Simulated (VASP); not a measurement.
# B2Ru3 (P-3m1) in VASP: notebook

The runs below take B2Ru3 through single point, relaxation of cell and atoms, with PBE.

Program: VASP 6.6.1. These are calculated values, not measurements. Logs are shortened: lines on timing, memory, paths and dates and some standing lists are left out, and cuts for length are marked.

### 1 The cell of the first run

The structure is trigonal, space group P-3m1 (No. 164). The conventional cell has a = 2.914 Å, b = 2.914 Å, c = 7.541 Å, α = 90.00°, β = 90.00°, γ = 120.00°. B (site symmetry 3m) has 6 Ru at 2.12 to 2.20 Å within 2.8 Å. Ru (site symmetry 3m) has 3 B at 2.12 Å and 3 Ru at 2.72 Å within 2.8 Å. Within 3.0 Å of Ru (site symmetry -3m) lie 6 B at 2.20 Å and 6 Ru at 2.91 Å.

The cell was generated, and may not be a known phase.

### 2 Single point, PBE

INCAR reads:

```
SYSTEM = B2Ru3
  PREC = Accurate
  ENCUT = 520
  EDIFF = 1E-6
  ISMEAR = 0
  SIGMA = 0.1
  LREAL = .False.
  LASPH = .True.
  NELM = 80
  ALGO = Fast
  ISIF = 2
  LWAVE = .False.
  LCHARG = .False.
  GGA = PE
  NBANDS = 32
```

KPOINTS reads:

```
regular mesh
0
Gamma
  12 12 6
  0 0 0
```

POSCAR reads:

```
B2Ru3
1.0
    2.9136411476      0.0000000000      0.0000000000
   -1.4568205738      2.5232872513      0.0000000000
    0.0000000000      0.0000000000      7.5413843010
B Ru
2 3
Direct
    0.6666666667      0.3333333333      0.8115893193
    0.3333333333      0.6666666667      0.1884106807
    0.6666666667      0.3333333333      0.3584900063
    0.3333333333      0.6666666667      0.6415099937
    0.0000000000      0.0000000000      0.0000000000
```

Potentials or basis: VASP PAW PBE potentials, release 64 (B, Ru_pv).

Run with:

```bash
cat potpaw_PBE.64/B/POTCAR potpaw_PBE.64/Ru_pv/POTCAR > POTCAR
mpirun -np 1 vasp_std > vasp.out
```

OUTCAR:

```text
SYSTEM = B2Ru3
   PREC = Accurate
   ENCUT = 520
   EDIFF = 1E-6
   ISMEAR = 0
   LREAL = .False.
   LASPH = .True.
   NELM = 80
   ISIF = 2
   GGA = PE

 ion  position               nearest neighbor table
   1  0.667  0.333  0.812-   4 2.12   4 2.12   4 2.12   5 2.20   5 2.20   5 2.20
   2  0.333  0.667  0.188-   3 2.12   3 2.12   3 2.12   5 2.20   5 2.20   5 2.20
   3  0.667  0.333  0.358-   2 2.12   2 2.12   2 2.12   4 2.72   4 2.72   4 2.72   5 3.18   5 3.18
                             5 3.18
   4  0.333  0.667  0.642-   1 2.12   1 2.12   1 2.12   3 2.72   3 2.72   3 2.72   5 3.18   5 3.18
                             5 3.18
   5  0.000  0.000  0.000-   1 2.20   2 2.20   2 2.20   1 2.20   1 2.20   2 2.20   3 3.18   4 3.18
                             3 3.18   4 3.18   3 3.18   4 3.18

  LATTYP: Found a hexagonal cell.
 ALAT       =     2.9136411476
 C/A-ratio  =     2.5883023746

  Lattice vectors:

 A1 = (   2.9136411476,   0.0000000000,   0.0000000000)
 A2 = (  -1.4568205738,   2.5232872513,   0.0000000000)
 A3 = (   0.0000000000,   0.0000000000,   7.5413843010)

Analysis of symmetry for initial positions (statically):
=====================================================================
 Subroutine PRICEL returns:
 Original cell was already a primitive cell.

 Routine SETGRP: Setting up the symmetry group for a
 hexagonal supercell.

 Subroutine GETGRP returns: Found 12 space group operations
 (whereof 12 operations were pure point group operations)
 out of a pool of 24 trial point group operations.

The static configuration has the point symmetry D_3d.

Analysis of symmetry for dynamics (positions and initial velocities):
=====================================================================
 Subroutine PRICEL returns:
 Original cell was already a primitive cell.

 Routine SETGRP: Setting up the symmetry group for a
 hexagonal supercell.

 Subroutine GETGRP returns: Found 12 space group operations
 (whereof 12 operations were pure point group operations)
 out of a pool of 24 trial point group operations.

The dynamic configuration has the point symmetry D_3d.

 Subroutine INISYM returns: Found 12 space group operations
 (whereof 12 operations are pure point group operations),
 and found     1 'primitive' translations

----------------------------------------------------------------------------------------

                                     Primitive cell

  volume of cell :      55.4439

  direct lattice vectors                    reciprocal lattice vectors
     2.913641148  0.000000000  0.000000000     0.343213165  0.198154213  0.000000000
    -1.456820574  2.523287251  0.000000000     0.000000000  0.396308426  0.000000000
     0.000000000  0.000000000  7.541384301     0.000000000  0.000000000  0.132601650

  length of vectors
     2.913641148  2.913641148  7.541384301     0.396308426  0.396308426  0.132601650

  position of ions in fractional coordinates (direct lattice)
     0.666666667  0.333333333  0.811589319
     0.333333333  0.666666667  0.188410681
     0.666666667  0.333333333  0.358490006
     0.333333333  0.666666667  0.641509994
     0.000000000  0.000000000  0.000000000

  ion indices of the primitive-cell ions
   primitive index   ion index
                 1           1
                 2           2
                 3           3
                 4           4
                 5           5

----------------------------------------------------------------------------------------

 KPOINTS: regular mesh

Automatic generation of k-mesh.
 Grid dimensions read from file:
 generate k-points for:   12   12    6

 Generating k-lattice:

  Cartesian coordinates                     Fractional coordinates (reciprocal lattice)
     0.028601097  0.016512851  0.000000000     0.083333333  0.000000000  0.000000000
     0.000000000  0.033025702  0.000000000     0.000000000  0.083333333  0.000000000
     0.000000000  0.000000000  0.022100275     0.000000000  0.000000000  0.166666667

  Length of vectors
     0.033025702  0.033025702  0.022100275

  Shift w.r.t. Gamma in fractional coordinates (k-lattice)
     0.000000000  0.000000000  0.000000000

 Subroutine IBZKPT returns following result:
 ===========================================

 Found    100 irreducible k-points:

 Following reciprocal coordinates:
            Coordinates               Weight
  0.000000  0.000000  0.000000      1.000000
  0.083333 -0.000000  0.000000      6.000000
  0.166667 -0.000000  0.000000      6.000000
  0.250000  0.000000  0.000000      6.000000
  0.333333  0.000000  0.000000      6.000000
  0.416667  0.000000  0.000000      6.000000
[... 16 lines left out ...]
  0.166667 -0.000000  0.166667      6.000000
  0.000000  0.166667  0.166667      6.000000
 [... further k-points ...]
   k-points           NKPTS =    100   k-points in BZ     NKDIM =    100   number of bands    NBANDS=     32
   number of dos      NEDOS =    301   number of ions     NIONS =      5
   total plane-waves  NPLWV =  32256
   dimension x,y,z NGX =    24 NGY =   24 NGZ =   56
   dimension x,y,z NGXF=    48 NGYF=   48 NGZF=  112
   ions per type =               2   3
   NGX,Y,Z   is equivalent  to a cutoff of  13.69, 13.69, 12.34 a.u.
   NGXF,Y,Z  is equivalent  to a cutoff of  27.39, 27.39, 24.69 a.u.
 SYSTEM =  B2Ru3
   PREC   = accura    normal or accurate (medium, high low for compatibility)
   ISTART =      0    job   : 0-new  1-cont  2-samecut
   ICHARG =      2    charge: 1-file 2-atom 10-const
   ISPIN  =      1    spin polarized calculation?
   LNONCOLLINEAR =      F non collinear calculations
   LSORBIT =      F    spin-orbit coupling
   LASPH  =      T    aspherical Exc in radial PAW
   ENCUT  =  520.0 eV  38.22 Ry    6.18 a.u.   5.42  5.42 14.02*2*pi/ulx,y,z
   NELM   =     80;   NELMIN=  2; NELMDL= -5     # of ELM steps
   EDIFF  = 0.1E-05   stopping-criterion for ELM
   LREAL  =      F    real-space projection
   EDIFFG = 0.1E-04   stopping-criterion for IOM
   NSW    =      0    number of steps for IOM
   IBRION =     -1    ionic relax: 0-MD 1-quasi-New 2-CG
   NFREE  =      0    steps in history (QN), initial steepest desc. (CG)
   ISIF   =      2    stress and relaxation
   ISYM   =      2    0-nonsym 1-usesym 2-fastsym
   POTIM  = 0.5000    time-step for ionic-motion
   TEBEG  =    0.0;   TEEND  =   0.0 temperature during run
   PSTRESS=    0.0 pullay stress
   NELECT =      48.0000    total number of electrons
   NUPDOWN=      -1.0000    fix difference up-down
   EMIN   =  10.00;   EMAX   =-10.00  energy-range for DOS
   EFERMI =   0.00;   METHOD = LEGACY
   ISMEAR =     0;   SIGMA  =   0.10  broadening in eV -4-tet -1-fermi 0-gaus
   EFERMI_NEDOS =   21; number of points for ismear=-14 and -15
   IALGO  =     68    algorithm
   IMIX   =      4    mixing-type and parameters
     AMIX     =   0.40;   BMIX     =  1.00
     AMIX_MAG =   1.60;   BMIX_MAG =  1.00
  volume/ion in A,a.u.               =      11.09        74.83
  Fermi-wavevector in a.u.,A,eV,Ry     =   1.560285  2.948511 33.123243  2.434490
  Thomas-Fermi vector in A             =   2.663519
   LORBIT       =      0    0 simple, 1 ext, 2 COOP (PROOUT), +10 PAW based schemes
   GGA     = PE    functional components
   LHFCALC =     F    Hartree Fock is set to
   AEXX    =    0.0000 exact exchange contribution
   IVDW    =     0    specifies the selected vdW correction
   LEPSILON=     F    determine dielectric tensor
   LRPA    =     F    only Hartree local field effects (RPA)
 non-spin polarized calculation
 RMM-DIIS sequential band-by-band and
 Gauss-broadening in eV      SIGMA  =   0.10
  energy-cutoff  :      520.00
  volume of cell :       55.44
 maximum number of plane-waves:      1538
 NGX is ok and might be reduce to    24

 number of electron      48.0000001 magnetization

 Free energy of the ion-electron system (eV)
  ---------------------------------------------------
  ext. energy  EPLUGINS =         0.00000000
  ---------------------------------------------------
  free energy    TOTEN  =       -41.11569753 eV

  energy without entropy =      -41.08826201  energy(sigma->0) =      -41.10197977

 E-fermi :  11.2227     XC(G=0): -13.4820

 val. band max:       11.2218592320   @ k =   0.1667  -0.0000   0.5000
 cond. band min:      11.2286554094   @ k =   0.2500   0.2500   0.1667
 fundamental gap:      0.0067961774
 Fermi energy:        11.2227233399

 k-point     1 :       0.0000    0.0000    0.0000
  band No.  band energies     occupation
      1     -32.0213      2.00000
      2     -31.8090      2.00000
      3     -31.6340      2.00000
      4     -31.6340      2.00000
      5     -31.6229      2.00000
      6     -31.6229      2.00000
[... 24 lines left out ...]
     31      16.5128      0.00000
     32      19.2102      0.00000

 k-point     2 :       0.0833   -0.0000    0.0000
  band No.  band energies     occupation
      1     -32.0139      2.00000
      2     -31.8078      2.00000
      3     -31.6620      2.00000
      4     -31.6536      2.00000
      5     -31.6420      2.00000
      6     -31.6291      2.00000
[... 24 lines left out ...]
     31      16.6324      0.00000
     32      18.9073      0.00000

 k-point     3 :       0.1667   -0.0000    0.0000
  band No.  band energies     occupation
      1     -31.9950      2.00000
      2     -31.8147      2.00000
      3     -31.7314      2.00000
      4     -31.7146      2.00000
      5     -31.6634      2.00000
      6     -31.6460      2.00000
[... 24 lines left out ...]
     31      16.8068      0.00000
     32      18.2985      0.00000

 k-point     4 :       0.2500    0.0000    0.0000
  band No.  band energies     occupation
      1     -31.9774      2.00000
      2     -31.8701      2.00000
      3     -31.8245      2.00000
      4     -31.7458      2.00000
      5     -31.6984      2.00000
      6     -31.6919      2.00000
[... 24 lines left out ...]
     31      16.5772      0.00000
     32      18.0679      0.00000

 k-point     5 :       0.3333    0.0000    0.0000
  band No.  band energies     occupation
      1     -31.9862      2.00000
      2     -31.9514      2.00000
      3     -31.9180      2.00000
      4     -31.7572      2.00000
      5     -31.7198      2.00000
      6     -31.7190      2.00000
[... 584 lines left out ...]
     31      16.8047      0.00000
     32      18.9100      0.00000

 k-point    22 :       0.0000    0.0833    0.1667
  band No.  band energies     occupation
      1     -32.0205      2.00000
      2     -31.7940      2.00000
      3     -31.6609      2.00000
      4     -31.6563      2.00000
      5     -31.6436      2.00000
      6     -31.6272      2.00000
[... 24 lines left out ...]
     31      16.6280      0.00000
     32      18.7429      0.00000

 k-point    23 :       0.1667   -0.0000    0.1667
  band No.  band energies     occupation
      1     -31.9989      2.00000
      2     -31.8018      2.00000
      3     -31.7335      2.00000
      4     -31.7234      2.00000
      5     -31.6604      2.00000
      6     -31.6494      2.00000
[... 24 lines left out ...]
     31      16.9030      0.00000
     32      18.3556      0.00000

 k-point    24 :       0.0000    0.1667    0.1667
  band No.  band energies     occupation
      1     -32.0007      2.00000
      2     -31.8061      2.00000
      3     -31.7297      2.00000
      4     -31.7127      2.00000
      5     -31.6645      2.00000
      6     -31.6447      2.00000
[... 24 lines left out ...]
     31      16.7305      0.00000
     32      18.2078      0.00000

 [... further k-points ...]

------------------------ aborting loop because EDIFF is reached ----------------------------------------

  FORCE on cell =-STRESS in cart. coord.  units (eV):
  Direction    XX          YY          ZZ          XY          YZ          ZX
  --------------------------------------------------------------------------------------
  -------------------------------------------------------------------------------------
  Total        0.0238915      0.0238915      0.0221873      0.0000000     -0.0000000      0.0000000
  in kB        0.6903978      0.6903978      0.6411515      0.0000000     -0.0000000      0.0000000
  external PRESSURE =       0.6739824 kB  Pullay stress =       0.0000000 kB

 VOLUME and BASIS-vectors are now :
 -----------------------------------------------------------------------------
  energy-cutoff  :      520.00
  volume of cell :       55.44
      direct lattice vectors                 reciprocal lattice vectors
     2.913641148  0.000000000  0.000000000     0.343213165  0.198154213  0.000000000
    -1.456820574  2.523287251  0.000000000     0.000000000  0.396308426  0.000000000
     0.000000000  0.000000000  7.541384301     0.000000000  0.000000000  0.132601650

 POSITION                                       TOTAL-FORCE (eV/Angst)
 -----------------------------------------------------------------------------------
      1.45682      0.84110      6.12051        -0.000000      0.000000      0.012985
     -0.00000      1.68219      1.42088         0.000000     -0.000000     -0.012985
      1.45682      0.84110      2.70351        -0.000000      0.000000      0.027290
     -0.00000      1.68219      4.83787        -0.000000      0.000000     -0.027290
      0.00000      0.00000      0.00000         0.000000      0.000000      0.000000
 -----------------------------------------------------------------------------------
    total drift:                               -0.000000      0.000000     -0.000000

  FREE ENERGIE OF THE ION-ELECTRON SYSTEM (eV)
  ---------------------------------------------------
  free  energy   TOTEN  =       -41.1156975350 eV

  energy  without entropy=      -41.0882620094  energy(sigma->0) =      -41.10197977
```

It took 5.5 min on 1 thread of Intel Xeon 8259CL, shared host; peak memory 0.25 GiB.

Results:

```yaml
Free_energy: -41.1157 eV
Pressure: 0.1 GPa
Largest_force: 0.027 eV/Å
Band_gap_on_the_k_mesh: zero (bands 24 and 25 overlap by 1.91 eV)
```

Forces on the atoms (eV/Å):
```
B    0.000  0.000  0.013
B    0.000  0.000 -0.013
Ru   0.000  0.000  0.027
Ru   0.000  0.000 -0.027
Ru   0.000  0.000  0.000
```

Levels at points of the mesh, in eV from the Fermi level:
| k point | band 22 | band 23 | band 24 | band 25 | band 26 | band 27 |
| --- | --- | --- | --- | --- | --- | --- |
| (0.00, 0.00, 0.00) | -1.46 | -1.46 | -1.08 | -1.08 | -0.23 | -0.23 |
| (0.50, 0.00, 0.00) | -0.21 | 0.01 | 0.27 | 0.38 | 0.54 | 0.82 |
| (0.00, 0.00, 0.50) | -1.93 | -1.82 | -1.36 | -1.36 | 0.05 | 0.05 |
| (0.50, 0.00, 0.50) | -0.69 | 0.19 | 0.29 | 0.45 | 0.73 | 1.95 |

(Continued in part 2 of 3.)
